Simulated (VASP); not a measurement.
# C (Cmme) in VASP: further runs

C is run at these levels: PBEsol; tasks: single point.

Everything below comes from runs of VASP 6.6.1. Logs are shortened: lines on timing, memory, paths and dates and some standing lists are left out, and cuts for length are marked.

### Step 1. The cell of the first run

It takes space group Cmme (No. 67, orthorhombic). Conventional cell: a = 2.432 Å, b = 4.212 Å, c = 7.319 Å, α = 90.00°, β = 90.00°, γ = 90.00°. Within 1.9 Å of C (site symmetry m) lie 3 C at 1.40 Å.

### Step 2. Single point, PBEsol

File INCAR:

```
  ALGO = Normal
  EDIFF = 1E-6
  ENCUT = 600
  GGA = PS
  GGA_COMPAT = F
  ISIF = 2
  ISMEAR = -1
  LASPH = T
  LCHARG = F
  LREAL = F
  LWAVE = F
  NBANDS = 16
  NELM = 120
  PREC = Accurate
  SIGMA = 0.1
```

File KPOINTS:

```
k-points
0
Gamma
  16 16 5
```

File POSCAR:

```
C
1.0
    1.2157675200     -2.1057913800      0.0000000000
    1.2157675200      2.1057913800      0.0000000000
    0.0000000000      0.0000000000      7.3189143965
C
4
Direct
    0.0833790000      0.9166210000      0.7531380000
    0.5833790000      0.4166210000      0.2468620000
    0.9166210000      0.0833790000      0.2468620000
    0.4166210000      0.5833790000      0.7531380000
```

Potentials or basis: VASP PAW PBE potentials, release 64 (C).

Started as:

```bash
$ cat potpaw_PBE.64/C/POTCAR > POTCAR
$ mpirun -np 1 vasp_std > vasp.out
```

OUTCAR:

```text
EDIFF = 1E-6
   ENCUT = 600
   GGA = PS
   ISIF = 2
   ISMEAR = -1
   LASPH = T
   LREAL = F
   NELM = 120
   PREC = Accurate

 ion  position               nearest neighbor table
   1  0.083  0.917  0.753-   4 1.40   4 1.40   4 1.40
   2  0.583  0.417  0.247-   3 1.40   3 1.40   3 1.40
   3  0.917  0.083  0.247-   2 1.40   2 1.40   2 1.40
   4  0.417  0.583  0.753-   1 1.40   1 1.40   1 1.40

  LATTYP: Found a hexagonal cell.
 ALAT       =     2.4315525902
 C/A-ratio  =     3.0099757768

  Lattice vectors:

 A1 = (   1.2157675200,  -2.1057913800,   0.0000000000)
 A2 = (   1.2157675200,   2.1057913800,   0.0000000000)
 A3 = (   0.0000000000,   0.0000000000,   7.3189143965)

Analysis of symmetry for initial positions (statically):
=====================================================================
 Subroutine PRICEL returns:
 Original cell was already a primitive cell.

 Routine SETGRP: Setting up the symmetry group for a
 hexagonal supercell.

 Subroutine GETGRP returns: Found  8 space group operations
 (whereof  4 operations were pure point group operations)
 out of a pool of 24 trial point group operations.

The static configuration has the point symmetry C_2h.
 The point group associated with its full space group is D_2h.

Analysis of symmetry for dynamics (positions and initial velocities):
=====================================================================
 Subroutine PRICEL returns:
 Original cell was already a primitive cell.

 Routine SETGRP: Setting up the symmetry group for a
 hexagonal supercell.

 Subroutine GETGRP returns: Found  8 space group operations
 (whereof  4 operations were pure point group operations)
 out of a pool of 24 trial point group operations.

The dynamic configuration has the point symmetry C_2h.
 The point group associated with its full space group is D_2h.

 Subroutine INISYM returns: Found  8 space group operations
 (whereof  4 operations are pure point group operations),
 and found     1 'primitive' translations

----------------------------------------------------------------------------------------

                                     Primitive cell

  volume of cell :      37.4751

  direct lattice vectors                    reciprocal lattice vectors
     1.215767520 -2.105791380  0.000000000     0.411262837 -0.237440425  0.000000000
     1.215767520  2.105791380  0.000000000     0.411262837  0.237440425  0.000000000
     0.000000000  0.000000000  7.318914397     0.000000000  0.000000000  0.136632285

  length of vectors
     2.431552590  2.431552590  7.318914397     0.474884277  0.474884277  0.136632285

  position of ions in fractional coordinates (direct lattice)
     0.083379000  0.916621000  0.753138000
     0.583379000  0.416621000  0.246862000
     0.916621000  0.083379000  0.246862000
     0.416621000  0.583379000  0.753138000

  ion indices of the primitive-cell ions
   primitive index   ion index
                 1           1
                 2           2
                 3           3
                 4           4

----------------------------------------------------------------------------------------

 KPOINTS: k-points

Automatic generation of k-mesh.
 Grid dimensions read from file:
 generate k-points for:   16   16    5

 Generating k-lattice:

  Cartesian coordinates                     Fractional coordinates (reciprocal lattice)
     0.025703927 -0.014840027  0.000000000     0.062500000 -0.000000000  0.000000000
     0.025703927  0.014840027  0.000000000    -0.000000000  0.062500000  0.000000000
     0.000000000  0.000000000  0.027326457     0.000000000  0.000000000  0.200000000

  Length of vectors
     0.029680267  0.029680267  0.027326457

  Shift w.r.t. Gamma in fractional coordinates (k-lattice)
     0.000000000  0.000000000  0.000000000

 Subroutine IBZKPT returns following result:
 ===========================================

 Found    219 irreducible k-points:

 Following reciprocal coordinates:
            Coordinates               Weight
  0.000000  0.000000  0.000000      1.000000
  0.062500 -0.000000  0.000000      4.000000
 -0.062500  0.062500  0.000000      2.000000
  0.125000 -0.000000  0.000000      4.000000
 -0.125000  0.125000  0.000000      2.000000
  0.187500 -0.000000  0.000000      4.000000
[... 16 lines left out ...]
  0.187500  0.062500  0.000000      4.000000
 -0.062500  0.250000  0.000000      4.000000
 [... further k-points ...]
   k-points           NKPTS =    219   k-points in BZ     NKDIM =    219   number of bands    NBANDS=     16
   number of dos      NEDOS =    301   number of ions     NIONS =      4
   total plane-waves  NPLWV =  24000
   dimension x,y,z NGX =    20 NGY =   20 NGZ =   60
   dimension x,y,z NGXF=    40 NGYF=   40 NGZF=  120
   ions per type =               4
   NGX,Y,Z   is equivalent  to a cutoff of  13.67, 13.67, 13.63 a.u.
   NGXF,Y,Z  is equivalent  to a cutoff of  27.35, 27.35, 27.26 a.u.
 SYSTEM =  unknown system
   PREC   = accura    normal or accurate (medium, high low for compatibility)
   ISTART =      0    job   : 0-new  1-cont  2-samecut
   ICHARG =      2    charge: 1-file 2-atom 10-const
   ISPIN  =      1    spin polarized calculation?
   LNONCOLLINEAR =      F non collinear calculations
   LSORBIT =      F    spin-orbit coupling
   LASPH  =      T    aspherical Exc in radial PAW
   ENCUT  =  600.0 eV  44.10 Ry    6.64 a.u.   4.86  4.86 14.62*2*pi/ulx,y,z
   NELM   =    120;   NELMIN=  2; NELMDL= -5     # of ELM steps
   EDIFF  = 0.1E-05   stopping-criterion for ELM
   LREAL  =      F    real-space projection
   EDIFFG = 0.1E-04   stopping-criterion for IOM
   NSW    =      0    number of steps for IOM
   IBRION =     -1    ionic relax: 0-MD 1-quasi-New 2-CG
   NFREE  =      0    steps in history (QN), initial steepest desc. (CG)
   ISIF   =      2    stress and relaxation
   ISYM   =      2    0-nonsym 1-usesym 2-fastsym
   POTIM  = 0.5000    time-step for ionic-motion
   TEBEG  =    0.0;   TEEND  =   0.0 temperature during run
   PSTRESS=    0.0 pullay stress
   NELECT =      16.0000    total number of electrons
   NUPDOWN=      -1.0000    fix difference up-down
   EMIN   =  10.00;   EMAX   =-10.00  energy-range for DOS
   EFERMI =   0.00;   METHOD = LEGACY
   ISMEAR =    -1;   SIGMA  =   0.10  broadening in eV -4-tet -1-fermi 0-gaus
   EFERMI_NEDOS =   21; number of points for ismear=-14 and -15
   IALGO  =     38    algorithm
   IMIX   =      4    mixing-type and parameters
     AMIX     =   0.40;   BMIX     =  1.00
     AMIX_MAG =   1.60;   BMIX_MAG =  1.00
  volume/ion in A,a.u.               =       9.37        63.22
  Fermi-wavevector in a.u.,A,eV,Ry     =   1.232728  2.329518 20.675667  1.519619
  Thomas-Fermi vector in A             =   2.367487
   LORBIT       =      0    0 simple, 1 ext, 2 COOP (PROOUT), +10 PAW based schemes
   GGA     = PS    functional components
   LHFCALC =     F    Hartree Fock is set to
   AEXX    =    0.0000 exact exchange contribution
   IVDW    =     0    specifies the selected vdW correction
   LEPSILON=     F    determine dielectric tensor
   LRPA    =     F    only Hartree local field effects (RPA)
 non-spin polarized calculation
  energy-cutoff  :      600.00
  volume of cell :       37.48
 maximum number of plane-waves:      1273
   NGX =  9   NGY =  9   NGZ = 29

 number of electron      15.9999998 magnetization

 Free energy of the ion-electron system (eV)
  ---------------------------------------------------
  ext. energy  EPLUGINS =         0.00000000
  ---------------------------------------------------
  free energy    TOTEN  =       -38.54837570 eV

  energy without entropy =      -38.54778317  energy(sigma->0) =      -38.54807943

 E-fermi :   4.1186     XC(G=0): -10.0052

 val. band max:        3.7625189707   @ k =  -0.3125  -0.3750   0.0000
 cond. band min:       4.3830660482   @ k =   0.3125   0.3125   0.0000
 fundamental gap:      0.6205470775
 Fermi energy:         4.1186164984

 k-point     1 :       0.0000    0.0000    0.0000
  band No.  band energies     occupation
      1     -15.7722      2.00000
      2     -15.6222      2.00000
      3      -4.4139      2.00000
      4      -3.1674      2.00000
      5       1.1314      2.00000
      6       1.1362      2.00000
[... 8 lines left out ...]
     15      16.0578      0.00000
     16      16.1248      0.00000

 k-point     2 :       0.0625   -0.0000    0.0000
  band No.  band energies     occupation
      1     -15.6771      2.00000
      2     -15.5280      2.00000
      3      -4.2973      2.00000
      4      -3.0558      2.00000
      5       0.7563      2.00000
      6       0.7680      2.00000
[... 8 lines left out ...]
     15      15.7030      0.00000
     16      15.7962      0.00000

 k-point     3 :      -0.0625    0.0625    0.0000
  band No.  band energies     occupation
      1     -15.6771      2.00000
      2     -15.5280      2.00000
      3      -4.2974      2.00000
      4      -3.0556      2.00000
      5       0.7497      2.00000
      6       0.7579      2.00000
[... 8 lines left out ...]
     15      15.7286      0.00000
     16      15.7698      0.00000

 k-point     4 :       0.1250   -0.0000    0.0000
  band No.  band energies     occupation
      1     -15.3921      2.00000
      2     -15.2459      2.00000
      3      -3.9489      2.00000
      4      -2.7227      2.00000
      5      -0.2741      2.00000
      6      -0.2536      2.00000
[... 8 lines left out ...]
     15      14.7081      0.00000
     16      14.8816      0.00000

 k-point     5 :      -0.1250    0.1250    0.0000
  band No.  band energies     occupation
      1     -15.3922      2.00000
      2     -15.2460      2.00000
      3      -3.9494      2.00000
      4      -2.7219      2.00000
      5      -0.2796      2.00000
      6      -0.2625      2.00000
[... 8 lines left out ...]
     15      14.7783      0.00000
     16      14.8116      0.00000

 k-point     6 :       0.1875   -0.0000    0.0000
  band No.  band energies     occupation
      1     -14.9191      2.00000
      2     -14.7778      2.00000
      3      -3.3732      2.00000
      4      -2.1744      2.00000
      5      -1.7158      2.00000
      6      -1.6840      2.00000
[... 8 lines left out ...]
     15      15.9585      0.00000
     16      15.9588      0.00000
[... 267 lines left out ...]
 k-point    21 :      -0.0625    0.1875    0.0000
  band No.  band energies     occupation
      1     -15.1081      2.00000
      2     -14.9648      2.00000
      3      -3.6030      2.00000
      4      -2.3918      2.00000
      5      -1.0605      2.00000
      6      -1.0438      2.00000
[... 8 lines left out ...]
     15      14.9068      0.00000
     16      14.9598      0.00000

 k-point    22 :      -0.1875    0.1250    0.0000
  band No.  band energies     occupation
      1     -15.1081      2.00000
      2     -14.9648      2.00000
      3      -3.6034      2.00000
      4      -2.3911      2.00000
      5      -1.0640      2.00000
      6      -1.0476      2.00000
[... 8 lines left out ...]
     15      14.9060      0.00000
     16      14.9518      0.00000

 k-point    23 :       0.1875    0.0625    0.0000
  band No.  band energies     occupation
      1     -14.5425      2.00000
      2     -14.4051      2.00000
      3      -2.9169      2.00000
      4      -2.5516      2.00000
      5      -2.5125      2.00000
      6      -1.7426      2.00000
[... 8 lines left out ...]
     15      16.5351      0.00000
     16      16.5392      0.00000

 k-point    24 :      -0.0625    0.2500    0.0000
  band No.  band energies     occupation
      1     -14.5427      2.00000
      2     -14.4051      2.00000
      3      -2.9178      2.00000
      4      -2.5504      2.00000
      5      -2.5175      2.00000
      6      -1.7412      2.00000
[... 8 lines left out ...]
     15      16.4842      0.00000
     16      16.5783      0.00000

 [... further k-points ...]

------------------------ aborting loop because EDIFF is reached ----------------------------------------

  FORCE on cell =-STRESS in cart. coord.  units (eV):
  Direction    XX          YY          ZZ          XY          YZ          ZX
  --------------------------------------------------------------------------------------
  -------------------------------------------------------------------------------------
  Total        3.3027299      3.2725634     -0.0428295      0.0000000     -0.0000000      0.0000000
  in kB      141.2020805    139.9123668     -1.8310966      0.0000000     -0.0000000      0.0000000
  external PRESSURE =      93.0944502 kB  Pullay stress =       0.0000000 kB

 VOLUME and BASIS-vectors are now :
 -----------------------------------------------------------------------------
  energy-cutoff  :      600.00
  volume of cell :       37.48
      direct lattice vectors                 reciprocal lattice vectors
     1.215767520 -2.105791380  0.000000000     0.411262837 -0.237440425  0.000000000
     1.215767520  2.105791380  0.000000000     0.411262837  0.237440425  0.000000000
     0.000000000  0.000000000  7.318914397     0.000000000  0.000000000  0.136632285

 POSITION                                       TOTAL-FORCE (eV/Angst)
 -----------------------------------------------------------------------------------
      1.21577      1.75463      5.51215         0.000000      0.020298     -0.003482
      1.21577     -0.35116      1.80676         0.000000      0.020298      0.003482
      1.21577     -1.75463      1.80676         0.000000     -0.020298      0.003482
      1.21577      0.35116      5.51215         0.000000     -0.020298     -0.003482
 -----------------------------------------------------------------------------------
    total drift:                               -0.000000     -0.000000      0.000000

  FREE ENERGIE OF THE ION-ELECTRON SYSTEM (eV)
  ---------------------------------------------------
  free  energy   TOTEN  =       -38.5483756955 eV

  energy  without entropy=      -38.5477831673  energy(sigma->0) =      -38.54807943
```

It took 1.7 min on 1 thread of Intel Xeon 8259CL, shared host; peak memory 0.24 GiB.

What came out:

| Quantity | Value |
| --- | --- |
| Free energy | -38.5484 eV |
| Pressure | 9.3 GPa |
| Largest force | 0.021 eV/Å |

Forces in eV/Å, atoms in the order of the input:
```
C    0.000  0.020 -0.003
C    0.000  0.020  0.003
C    0.000 -0.020  0.003
C    0.000 -0.020 -0.003
```

Stress tensor (GPa, compression positive):
```
14.12  0.00  0.00
 0.00 13.99  0.00
 0.00  0.00 -0.18
```

Caveat: the stress differs along the axes, from -0 to 14 GPa; this functional lacks dispersion, which binds layers or chains, so the pressure and a relaxed spacing across them are unreliable; the PAW data sets were made with another functional, which shifts forces and pressure a little.

### Step 3. Single point, PBEsol

File INCAR:

```
SYSTEM = C
ALGO = Normal ; EDIFF = 1E-6
ENCUT = 600 ; GGA = PS
GGA_COMPAT = .False. ; ISIF = 2
ISMEAR = -1 ; LASPH = .True.
LCHARG = .True. ; LELF = .True.
LREAL = .False. ; LVHAR = .True.
LWAVE = .False. ; NBANDS = 16
NELM = 120 ; PREC = Accurate
SIGMA = 0.1
```

File KPOINTS:

```
k-points
0
Gamma
  16 16 5
  0 0 0
```

File POSCAR:

```
C
1.0
    1.2219077600     -2.1164266900      0.0000000000
    1.2219077600      2.1164266900      0.0000000000
    0.0000000000      0.0000000000      7.2455422843
C
4
Direct
    0.0833790000      0.9166210000      0.7531380000
    0.5833790000      0.4166210000      0.2468620000
    0.9166210000      0.0833790000      0.2468620000
    0.4166210000      0.5833790000      0.7531380000
```

Potentials or basis: VASP PAW PBE potentials, release 64 (C).

Started as:

```bash
$ cat potpaw_PBE.64/C/POTCAR > POTCAR
$ mpirun -np 1 vasp_std > vasp.out
```

It took 1.8 min on 1 thread of Intel Xeon 8259CL, shared host; peak memory 0.24 GiB.

It converged, with:

| Property | Result |
| --- | --- |
| Free energy | -38.5750 eV |
| Pressure | 5.2 GPa |
| Largest force | 0.020 eV/Å |

Forces in eV/Å, atoms in the order of the input:
```
C    0.000  0.019 -0.004
C    0.000  0.019  0.004
C    0.000 -0.019  0.004
C    0.000 -0.019 -0.004
```

Stress tensor (GPa, compression positive):
```
 7.92  0.00  0.00
 0.00  7.75  0.00
 0.00  0.00 -0.07
```

Caveat: the stress differs along the axes, from -0 to 8 GPa; this functional lacks dispersion, which binds layers or chains, so the pressure and a relaxed spacing across them are unreliable; the PAW data sets were made with another functional, which shifts forces and pressure a little.

(Part 1 of 2 ends here.)
